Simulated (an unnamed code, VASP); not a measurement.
**Two plane-wave programs on MgSe**

Contents of POSCAR:

```
MgSe
1.0
    4.5029132777      0.0000000000      0.0000000000
   -2.2514566388      3.8996372895      0.0000000000
    0.0000000000      0.0000000000      5.7265736468
Mg Se
2 2
Direct
    0.3333333333      0.6666666667      0.2500000000
    0.6666666667      0.3333333333      0.7500000000
    0.6666666667      0.3333333333      0.2500000000
    0.3333333333      0.6666666667      0.7500000000
```

File INCAR.step1:

```
SYSTEM = MgSe
PREC     = Accurate       ! precision mode
ENCUT    = 520            ! plane-wave cutoff, eV
EDIFF    = 1E-5           ! SCF threshold, eV
ISMEAR   = 0              ! smearing method
SIGMA    = 0.01           ! smearing width, eV
LREAL    = .FALSE.        ! projectors in reciprocal space
LASPH    = .TRUE.         ! aspherical terms in the spheres
NELM     = 120            ! most SCF steps
ALGO     = Normal         ! electronic algorithm
ISIF     = 2              ! what is computed and relaxed
LWAVE    = .TRUE.         ! write WAVECAR
LCHARG   = .FALSE.        ! write CHGCAR
NBANDS   = 16             ! bands
GGA      = PE             ! functional
GGA_COMPAT= .FALSE.
```

Contents of INCAR.step2:

```
SYSTEM = MgSe
PREC     = Accurate       ! precision mode
ENCUT    = 520            ! plane-wave cutoff, eV
EDIFF    = 1E-6           ! SCF threshold, eV
ISMEAR   = 0              ! smearing method
SIGMA    = 0.01           ! smearing width, eV
LREAL    = .FALSE.        ! projectors in reciprocal space
LASPH    = .TRUE.         ! aspherical terms in the spheres
NELM     = 120            ! most SCF steps
ALGO     = Normal         ! electronic algorithm
ISIF     = 2              ! what is computed and relaxed
LWAVE    = .FALSE.        ! write WAVECAR
LCHARG   = .FALSE.        ! write CHGCAR
GGA      = PE             ! functional
LHFCALC  = .TRUE.         ! exact exchange
HFSCREEN = 0.2079         ! screening, 1/A
PRECFOCK = Normal       
NBANDS   = 16             ! bands
ISTART   = 1            
GGA_COMPAT= .FALSE.
```

File KPOINTS:

```
regular mesh
0
G
  6 6 4
  0 0 0
```

Input for the unnamed code:

```yaml
crystal:
  lattice:
    - [4.5029132777, 0.0, 0.0]
    - [-2.2514566388, 3.8996372895, 0.0]
    - [0.0, 0.0, 5.7265736468]
  atoms:
    - { symbol: Mg, position: [0.3333333333, 0.6666666667, 0.25] }
    - { symbol: Mg, position: [0.6666666667, 0.3333333333, 0.75] }
    - { symbol: Se, position: [0.6666666667, 0.3333333333, 0.25] }
    - { symbol: Se, position: [0.3333333333, 0.6666666667, 0.75] }
kpoints:
  mp_grid: { grid: [6, 6, 4] }
  band_path:
    path:
      - [0.0, 0.0, 0.0]
      - [0.5, 0.0, 0.0]
      - [0.3333333333, 0.3333333333, 0.0]
      - [0.0, 0.0, 0.5]
      - [0.5, 0.0, 0.5]
      - [0.3333333333, 0.3333333333, 0.5]
    npoints: 1
hamiltonian:
  xc: hse06
scf:
  occupations: { method: fixed }
  n_extra_bands: 5
output:
  forces: true
  stress: true
  eigenvalues: true
```

Change from the starting cell: uniaxial_z strain +2.3%.

Alike in both runs: task single point; functional HSE06; k mesh 6 × 6 × 4; no spin polarisation.

|  | VASP | unnamed code |
| --- | --- | --- |
| version | VASP 6.6.1 | unnamed code |
| potentials or method | VASP PAW PBE potentials, release 64 (Mg, Se) | plane waves, PAW |
| plane-wave cutoff (eV) | 520 | 420 |
| occupations | gaussian, width 0.01 eV | fixed |
| valence electrons in the cell | 16 | 52 |

```tsv
	VASP	unnamed code	unnamed code less VASP
gap on the k mesh at the Fermi level (eV)	2.77	2.79	+0.017
pressure (GPa)	-1.2	-1.0	+0.23
traceless stress, the component that is largest in VASP (GPa)	-0.63	-0.68	-0.044
```

VASP's potentials hold 16 valence electrons a cell and the unnamed code's 52, so a difference there can come from the potentials and not from the codes. The unnamed code's warnings: stress exchange threshold loose, stress scf threshold loose.

How long it took:

|  | unnamed code | VASP |
| --- | --- | --- |
| wall time | 130 s | not given |
| run on | 4 threads | 1 core |
| processor | not recorded | Intel Xeon 8259CL |
| launch command | `dft run input.yaml --threads 4 --pin off --max-ram 3686MiB --backend cpu --events-out ev --progress --plain --runs-dir out` | `mpirun -np 1 vasp_std > vasp.out` |

Each time is that of a single run on a host shared with other jobs, which can slow it. A run may also have computed things that aren't shown. The unnamed code was a development build. These times show the scale of the cost.
